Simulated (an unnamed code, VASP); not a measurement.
## Ga2GeO2 in VASP and in the unnamed code

```xyz
10
Lattice="5.5971 0.0000 0.0000 0.0000 5.5971 0.0000 0.0000 0.0000 4.5903" Properties=species:S:1:pos:R:3 pbc="T T T"
Ga    2.7986    1.2992    0.0000
Ga    2.7986    4.2979    0.0000
Ga    4.2979    2.7986    2.2952
Ga    1.2992    2.7986    2.2952
Ge    0.0000    0.0000    3.4427
Ge    0.0000    0.0000    1.1476
O     1.5024    2.7986    0.0000
O     4.0947    2.7986    0.0000
O     2.7986    1.5024    2.2952
O     2.7986    4.0947    2.2952
```

Change from the starting cell: species swapped into the EuB2C2 type (P4_2/mmc, No. 131).

Alike in both runs: functional PBE; k mesh 4 × 4 × 2; occupations gaussian, width 0.1 eV; no spin polarisation.

The unnamed code relaxed the structure, and its values are those at the end. VASP's run is a single point on that final structure, the one shown.

```csv
,VASP,unnamed code
version,VASP 6.6.1,unnamed code
potentials or method,"VASP PAW PBE potentials, release 64 (Ga_d, Ge_d, O)","scalar-relativistic, plane waves, PAW"
plane-wave cutoff (eV),520,420
valence electrons in the cell,104,104
```

The unnamed code gave:

```
gap on the k mesh at the Fermi level (eV) : none
pressure (GPa)                            : 0.0
rms of the force components (eV/Å)        : 0.006
```

Estimate VASP's values.

gap on the k mesh at the Fermi level (eV): none; pressure (GPa): 0.3; rms of the force components (eV/Å): 0.040.

A gap of «none» marks a metal or a gap that the smearing closes.

The k mesh is coarse, so the values compare programs but aren't converged.

Run times:

|  | VASP | unnamed code |
| --- | --- | --- |
| wall time | not given | 7.8 min |
| run on | 1 core | 1 thread |
| processor | Intel Xeon 8259CL | Intel Xeon at 2.5 GHz (Skylake/Cascade Lake) |
| launch command | `mpirun -np 1 vasp_std > vasp.out` | `dft run input.yaml --threads 1 --pin off --max-ram 2560MiB --backend cpu --events-out ev --progress --plain --runs-dir out` |

Each time is that of a single run on a host shared with other jobs, which can slow it. The unnamed code's time covers its whole relaxation, of 29 steps. The unnamed code was a development build.
